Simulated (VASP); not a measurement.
Input of a VASP 6.6.1 run:

File INCAR:

```
ALGO = Normal
EDIFF = 1E-8
ENCUT = 400
GGA = PS
GGA_COMPAT = False
ISIF = 2
ISMEAR = -1
LASPH = True
LCHARG = False
LEFG = True
LREAL = False
LWAVE = False
NBANDS = 18
NELM = 120
PREC = Accurate
SIGMA = 0.03
```

The input KPOINTS:

```
k-points
0
Gamma
  14 14 8
```

The input POSCAR:

```
Au
1.0
    2.8999984104      0.0000000000      0.0000000000
   -1.4499992052      2.5114722944      0.0000000000
    0.0000000000      0.0000000000      4.7336000000
Au
2
Direct
    0.3333333333      0.6666666667      0.7500000000
    0.6666666667      0.3333333333      0.2500000000
```

Potentials or basis: VASP PAW PBE potentials, release 64 (Au).

Launch:

```sh
$ cat potpaw_PBE.64/Au/POTCAR > POTCAR
$ mpirun -np 1 vasp_std > vasp.out
```

Q: What does it give for the band gap on the k mesh?

A: Zero (bands 11 and 12 overlap by 6.37 eV).

Q: What does it give for the pressure?

A: -2.2 GPa.

Stress tensor (GPa, compression positive):
```
-2.90  0.00  0.00
 0.00 -2.90  0.00
 0.00  0.00 -0.74
```

Caveat: the cell differs from its parent crystal (zz strain of -3 %); without QUAD_EFG the Cq values of the log hold for a quadrupole moment of 1 mb, not for the nuclei; the PAW data sets were made with another functional, which shifts forces and pressure a little; spin-orbit coupling is left out, which moves the levels of the heavy elements.

Timing: the VASP run behind this (2 atoms in its input) needed 38 s of wall time on one MPI rank of Intel Xeon 8481C. The host was shared with other jobs.
